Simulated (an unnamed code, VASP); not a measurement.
TiSi: VASP beside the unnamed code

```
Ti Si
1.0
     2.84668    0.00000    0.00000
     0.00000    2.84668    0.00000
     0.00000    0.00000    3.73118
Ti Si
1 1
Direct
  0.50000 0.50000 0.50000
  0.00000 0.00000 0.00000
```

Alike in both runs: task relaxation of cell and atoms; functional PBE; k mesh 6 × 6 × 6; occupations gaussian, width 0.1 eV; no spin polarisation.

|  | VASP | unnamed code |
| --- | --- | --- |
| version | VASP 6.6.1 | unnamed code |
| potentials or method | VASP PAW PBE potentials, release 64 (Ti_sv, Si), cutoff 600 eV | scalar-relativistic, plane waves, PAW |
| valence electrons in the cell | 16 | 16 |

VASP gave:

```
gap on the k mesh at the Fermi level, each at its own relaxed structure (eV) : none
relaxed volume (Å³/atom)                                                     : 14.50
relaxed cell length with the largest relative difference (Å)                 : 2.758
```

Problem. Which values does the unnamed code return?

Solution. gap on the k mesh at the Fermi level, each at its own relaxed structure (eV): none; relaxed volume (Å³/atom): 14.52; relaxed cell length with the largest relative difference (Å): 2.760.

A gap of «none» marks a metal or a gap that the smearing closes.

The k mesh is coarse, so the values compare programs but aren't converged.

How long it took:

- unnamed code: 6.3 s of wall time on 1 thread of an Intel Xeon Platinum 8488C (Sapphire Rapids), started by `dft run input.yaml --threads 1 --pin off --max-ram 2560MiB --backend cpu --events-out ev --progress --plain --runs-dir out`.

Each time is that of a single run on a shared host, so it is rough. The unnamed code's time covers its whole relaxation, of 4 steps. The unnamed code was a development build.
